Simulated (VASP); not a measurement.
## TePb: single point with PBE

Crystal: TePb.

```
Pb Te
1.0
     0.00000    3.26784    3.26784
     3.26784    0.00000    3.26784
     3.26784    3.26784    0.00000
Pb Te
1 1
Direct
  0.00000 0.00000 0.00000
  0.50000 0.50000 0.50000
```

```yaml
Program: VASP 6.6.1
Task: single point
Functional: PBE
Potentials_or_basis: VASP PAW PBE potentials, release 64 (Pb_d, Te)
Cutoff: 500 eV
k_mesh: 8 × 8 × 8
Occupations: gaussian, width 0.01 eV
Spin: no spin polarisation
```

```yaml
Pressure: 0.6 GPa
Band_gap_on_the_k_mesh: 0.80 eV, direct
```

Levels at points of the mesh, in eV from the valence-band top:
```csv
k point,band 8,band 9,band 10,band 11,band 12,band 13
"(0.00, 0.00, 0.00)",-1.21,-1.21,-1.21,4.04,4.04,4.04
"(0.50, 0.00, 0.00)",-0.78,-0.78,0.00,0.80,1.36,1.36
"(0.50, 0.50, 0.00)",-4.23,-2.60,-2.60,3.44,5.36,5.36
```

Run time: 63 s on 1 thread of Intel Xeon 8259CL (shared host), peak memory 0.21 GiB.

Caveat: spin-orbit coupling is left out, which moves the levels of the heavy elements. A k mesh can miss the band edges.
